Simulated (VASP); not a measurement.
# Mo (Im-3m) in VASP: elastic constants with LDA

Aim: the elastic constants of Mo with LDA.

Program: VASP 6.6.1. These are calculated values, not measurements. Logs are shortened: lines on timing, memory, paths and dates and some standing lists are left out, and cuts for length are marked.

**1. The cell of the first run**

Symmetry: Im-3m, No. 229, cubic system. The conventional cell has a = 2.989 Å, b = 2.989 Å, c = 2.989 Å, α = 90.00°, β = 90.00°, γ = 90.00°. Within 3.4 Å of Mo (site symmetry m-3m) lie 14 Mo at 2.59 to 2.99 Å.

**2. Elastic constants, LDA**

INCAR reads:

```
SYSTEM = Mo
PREC = Accurate
ENCUT = 500
EDIFF = 1E-8
ISMEAR = -1
SIGMA = 0.15
LREAL = .FALSE.
LASPH = .TRUE.
NELM = 120
ALGO = Normal
ISIF = 3
LWAVE = .FALSE.
LCHARG = .FALSE.
GGA = CA
NBANDS = 13
IBRION = 6
NFREE = 2
POTIM = 0.015
NSW = 1
GGA_COMPAT = .FALSE.
```

KPOINTS reads:

```
regular mesh
0
G
  20 20 20
  0 0 0
```

POSCAR reads:

```
Mo
1.0
   -1.4945540960      1.4945540960      1.4945540960
    1.4945540960     -1.4945540960      1.4945540960
    1.4945540960      1.4945540960     -1.4945540960
Mo
1
Direct
    0.0000000000      0.0000000000      0.0000000000
```

Potentials or basis: VASP PAW LDA potentials, release 64 (Mo_sv).

Started as:

```bash
$ cat potpaw_LDA.64/Mo_sv/POTCAR > POTCAR
$ mpirun -np 1 vasp_std > vasp.out
```

OUTCAR:

```text
SYSTEM = Mo
   PREC = Accurate
   ENCUT = 500
   EDIFF = 1E-8
   ISMEAR = -1
   LREAL = .FALSE.
   LASPH = .TRUE.
   NELM = 120
   ISIF = 3
   GGA = CA
   IBRION = 6
   NFREE = 2
   POTIM = 0.015
   NSW = 1

 ion  position               nearest neighbor table
   1  0.000  0.000  0.000-

  LATTYP: Found a body centered cubic cell.
 ALAT       =     2.9891081920

  Lattice vectors:

 A1 = (  -1.4945540960,   1.4945540960,   1.4945540960)
 A2 = (   1.4945540960,  -1.4945540960,   1.4945540960)
 A3 = (   1.4945540960,   1.4945540960,  -1.4945540960)

Analysis of symmetry for initial positions (statically):
=====================================================================
 Subroutine PRICEL returns:
 Original cell was already a primitive cell.

 Routine SETGRP: Setting up the symmetry group for a
 body centered cubic supercell.

 Subroutine GETGRP returns: Found 48 space group operations
 (whereof 48 operations were pure point group operations)
 out of a pool of 48 trial point group operations.

The static configuration has the point symmetry O_h .

Analysis of symmetry for dynamics (positions and initial velocities):
=====================================================================
 Subroutine PRICEL returns:
 Original cell was already a primitive cell.

 Routine SETGRP: Setting up the symmetry group for a
 body centered cubic supercell.

 Subroutine GETGRP returns: Found 48 space group operations
 (whereof 48 operations were pure point group operations)
 out of a pool of 48 trial point group operations.

The dynamic configuration has the point symmetry O_h .

 Subroutine INISYM returns: Found 48 space group operations
 (whereof 48 operations are pure point group operations),
 and found     1 'primitive' translations

----------------------------------------------------------------------------------------

[... 341 lines left out ...]
      8      13.4704      1.99998
      9      17.1063      0.00001
     10      17.1063      0.00001
     11      30.1805      0.00000
     12      30.1805      0.00000
     13      30.1805      0.00000
[... 354 lines left out ...]
  band No.  band energies     occupation
      1     -45.5018      2.00000
      2     -20.3750      2.00000
      3     -19.3137      2.00000
      4     -18.9045      2.00000
      5       9.9244      2.00000
      6      11.7441      2.00000
      7      13.4743      1.99998
      8      16.3682      0.00102
      9      17.8053      0.00000
     10      18.4451      0.00000
     11      30.3194      0.00000
     12      32.4573      0.00000
     13      36.0281      0.00000

 [... further k-points ...]

------------------------ aborting loop because EDIFF is reached ----------------------------------------

  FORCE on cell =-STRESS in cart. coord.  units (eV):
  Direction    XX          YY          ZZ          XY          YZ          ZX
  --------------------------------------------------------------------------------------
  -------------------------------------------------------------------------------------
  Total        3.9054623      3.9054623      3.9054623      0.0000000      0.0000000      0.0000000
  in kB      468.5847206    468.5847206    468.5847206      0.0000000      0.0000000      0.0000000
  external PRESSURE =     468.5847206 kB  Pullay stress =       0.0000000 kB
[... 16 lines left out ...]
  FREE ENERGIE OF THE ION-ELECTRON SYSTEM (eV)
  ---------------------------------------------------
  free  energy   TOTEN  =       -11.9201674522 eV

  energy  without entropy=      -11.8750612703  energy(sigma->0) =      -11.89761436

 INTERNAL STRAIN TENSORS FROM STRAINED CELLS
 ============================================

 INTERNAL STRAIN TENSOR FOR ION    1 for displacements in x,y,z  (eV/Angst):
          X           Y           Z          XY          YZ          ZX
  --------------------------------------------------------------------------------
  x     0.00000     0.00000     0.00000     0.00000    -0.00000     0.00000
  y     0.00000    -0.00000    -0.00000     0.00000    -0.00000     0.00000
  z     0.00000    -0.00000     0.00000     0.00000     0.00000     0.00000

 INTERNAL STRAIN TENSORS FROM DISPLACED ATOMS
 ============================================

 INTERNAL STRAIN TENSOR FOR ION    1 for displacements in x,y,z  (eV/Angst):
          X           Y           Z          XY          YZ          ZX
  --------------------------------------------------------------------------------
  x     0.00000     0.00000     0.00000     0.00000     0.00000     0.00000
  y     0.00000     0.00000     0.00000     0.00000     0.00000     0.00000
  z     0.00000     0.00000     0.00000     0.00000     0.00000     0.00000

 Eigenvectors and eigenvalues of the dynamical matrix
 ----------------------------------------------------

   1 f/i=    0.000000 THz     0.000000 2PiTHz    0.000000 cm-1     0.000000 meV
             X         Y         Z           dx          dy          dz
      0.000000  0.000000  0.000000     0.000000    0.000000    1.000000

   2 f/i=    0.000000 THz     0.000000 2PiTHz    0.000000 cm-1     0.000000 meV
             X         Y         Z           dx          dy          dz
      0.000000  0.000000  0.000000    -0.913356    0.407161    0.000000

   3 f/i=    0.000000 THz     0.000000 2PiTHz    0.000000 cm-1     0.000000 meV
             X         Y         Z           dx          dy          dz
      0.000000  0.000000  0.000000    -0.407161   -0.913356    0.000000

--------------------------------------------------------------------------------------------------------

 ELASTIC MODULI CONTR FROM IONIC RELAXATION (kBar)
 Direction    XX          YY          ZZ          XY          YZ          ZX
 --------------------------------------------------------------------------------
 XX           0.0000      0.0000      0.0000      0.0000      0.0000      0.0000
 YY           0.0000      0.0000      0.0000      0.0000      0.0000      0.0000
 ZZ           0.0000      0.0000      0.0000      0.0000      0.0000      0.0000
 XY           0.0000      0.0000      0.0000      0.0000      0.0000      0.0000
 YZ           0.0000      0.0000      0.0000      0.0000      0.0000      0.0000
 ZX           0.0000      0.0000      0.0000      0.0000      0.0000      0.0000
 --------------------------------------------------------------------------------

 TOTAL ELASTIC MODULI (kBar)
 Direction    XX          YY          ZZ          XY          YZ          ZX
 --------------------------------------------------------------------------------
 XX        7034.1617   2832.2092   2832.2092      0.0000     -0.0000     -0.0000
 YY        2832.2092   7034.1617   2832.2092     -0.0000      0.0000      0.0000
 ZZ        2832.2092   2832.2092   7034.1617     -0.0000      0.0000     -0.0000
 XY           0.0000     -0.0000     -0.0000   1633.3591      0.0000      0.0000
 YZ          -0.0000      0.0000      0.0000      0.0000   1633.3591      0.0000
 ZX          -0.0000      0.0000     -0.0000      0.0000      0.0000   1633.3591
 --------------------------------------------------------------------------------
```

Wall time 17 min (1 thread of AMD EPYC 9R45 (Zen 5), shared host); peak memory 0.62 GiB.

Results:

```
Elastic constants C11, C12, C44 : 750, 330, 163 GPa
Voigt bulk modulus              : 470 GPa
```

Elastic tensor in Voigt notation (GPa, in the Cartesian axes of the cell as first typed):
```
750 330 330   0   0   0
330 750 330   0   0   0
330 330 750   0   0   0
  0   0   0 163   0   0
  0   0   0   0 163   0
  0   0   0   0   0 163
```

Clamped-ion elastic tensor (GPa):
```
750 330 330   0   0   0
330 750 330   0   0   0
330 330 750   0   0   0
  0   0   0 163   0   0
  0   0   0   0 163   0
  0   0   0   0   0 163
```

On the elastic constants: the cell is under a pressure of 46.9 GPa, the mean of the first three numbers on the first "in kB" line of OUTCAR. That line isn't among those quoted here. By the convention of its IBRION = 6 tables, VASP leaves the pressure out of the nine constants of the upper-left block (C11, C12, …, C33). The slopes of stress against strain, which give the moduli and decide stability, include it. So 46.9 GPa was added to those nine, and the others, such as C44, are unchanged. That makes C11 750 GPa in place of 703, and the Voigt bulk modulus 470 GPa in place of 423. The table in the OUTCAR excerpt is as VASP printed it.

Caveat: the cell is under stress, which shifts elastic constants.
